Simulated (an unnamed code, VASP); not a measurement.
# One calculation of Ti3Pt, two programs

```xyz
4
Lattice="3.1592 0.0000 0.0000 0.0000 3.1592 0.0000 0.0000 0.0000 6.5550" Properties=species:S:1:pos:R:3 pbc="T T T"
Ti    1.5796    1.5796    4.9661
Ti    0.0000    0.0000    3.2775
Ti    1.5796    1.5796    1.5889
Pt    0.0000    0.0000    0.0000
```

Change from the starting cell: species swapped into the TlIn3 type (P4/mmm, No. 123).

Alike in both runs: functional PBE; k mesh 16 × 16 × 6; occupations gaussian, width 0.1 eV; no spin polarisation.

The unnamed code relaxed the structure, and its values are those at the end. VASP's run is a single point on that final structure, the one shown.

```csv
,VASP,unnamed code
version,VASP 6.6.1,unnamed code
potentials or method,"VASP PAW PBE potentials, release 64 (Ti_sv, Pt), cutoff 520 eV","scalar-relativistic, plane waves, PAW"
valence electrons in the cell,46,54
```

VASP gave:

```
gap on the k mesh at the Fermi level (eV) : none
pressure (GPa)                            : -0.2
```

What did the unnamed code give for the same quantities?

gap on the k mesh at the Fermi level (eV): none; pressure (GPa): 0.0.

A gap of «none» marks a metal or a gap that the smearing closes. VASP's potentials hold 46 valence electrons a cell and the unnamed code's 54, so a difference there can come from the potentials and not from the codes.

Neither program's run includes spin-orbit coupling.

Cost of the runs:

|  | unnamed code | VASP |
| --- | --- | --- |
| wall time | 182 s | not given |
| run on | 1 thread | 1 core |
| processor | Intel Xeon 6975P-C (Granite Rapids) | Intel Xeon Platinum 8488C (Sapphire Rapids) |
| launch command | `dft run input.yaml --threads 1 --pin off --max-ram 2560MiB --backend cpu --events-out ev --progress --plain --runs-dir out` | `mpirun -np 1 vasp_std > vasp.out` |

Each run was timed once on a host shared with other jobs, which can slow it. The unnamed code's time covers its whole relaxation, of 16 steps. The unnamed code was a development build.
